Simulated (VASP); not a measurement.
The system is PbSe.

```
Pb Se
1.0
     0.00000    3.06000    3.06000
     3.06000    0.00000    3.06000
     3.06000    3.06000    0.00000
Pb Se
1 1
Direct
  0.00000 0.00000 0.00000
  0.50000 0.50000 0.50000
```

* Program: VASP 6.6.1
* Task: relaxation of cell and atoms
* Functional: LDA
* Potentials or basis: VASP PAW LDA potentials, release 64 (Pb_d, Se)
* Cutoff: 500 eV
* k mesh: 10 × 10 × 10
* Occupations: gaussian, width 0.01 eV
* Spin: no spin polarisation

At the start: pressure -2.0 GPa; volume 28.65 Å³/atom.

How do energy, volume and symmetry change on relaxing?

Over 17 steps the energy falls by 6.4 meV/atom and the volume is 27.63 Å³/atom (-3.6 %); space group Fm-3m (No. 225, to 0.1 Å) before and after.

Step by step:
| step | energy change (eV) | largest force (eV/Å) | pressure (GPa) | volume (Å³) |
| --- | --- | --- | --- | --- |
| 1 | 0.0000 | 0.0000 | -1.96 | 57.31 |
| 2 | -0.0108 | 0.0000 | 0.81 | 54.45 |
| 3 | -0.0129 | 0.0000 | 0.02 | 55.24 |
| 4 | -0.0129 | 0.0000 | -0.02 | 55.28 |
| 5 | -0.0129 | 0.0000 | -0.02 | 55.28 |
| 6 | -0.0129 | 0.0000 | -0.02 | 55.28 |
| 7 | -0.0129 | 0.0000 | -0.02 | 55.28 |
| 8 | -0.0129 | 0.0000 | -0.02 | 55.28 |
| 9 | -0.0129 | 0.0000 | -0.02 | 55.28 |
| 10 | -0.0129 | 0.0000 | -0.02 | 55.28 |
| 11 | -0.0129 | 0.0000 | -0.02 | 55.28 |
| 12 | -0.0129 | 0.0000 | -0.02 | 55.28 |
| 13 | -0.0129 | 0.0000 | -0.02 | 55.28 |
| 14 | -0.0129 | 0.0000 | -0.02 | 55.28 |
| 15 | -0.0129 | 0.0000 | -0.02 | 55.28 |
| 16 | -0.0129 | 0.0000 | -0.02 | 55.27 |
| 17 | -0.0129 | 0.0000 | -0.01 | 55.26 |

Final structure:
```cif
data_structure
_symmetry_space_group_name_H-M 'P 1'
_symmetry_Int_Tables_number 1
_cell_length_a 4.2755
_cell_length_b 4.2755
_cell_length_c 4.2755
_cell_angle_alpha 60.000
_cell_angle_beta 60.000
_cell_angle_gamma 60.000
_cell_volume 55.26
loop_
_atom_site_label
_atom_site_type_symbol
_atom_site_fract_x
_atom_site_fract_y
_atom_site_fract_z
_atom_site_occupancy
Pb1 Pb 0.00000 0.00000 0.00000 1
Se1 Se 0.50000 0.50000 0.50000 1
```

Run time: the LDA cell relaxation behind this (2 atoms in its input) took 1.8 min of wall time on one MPI rank of Intel Xeon 8481C. Command: `mpirun -np 1 vasp_std > vasp.out`. The host was shared, so the time is rough.
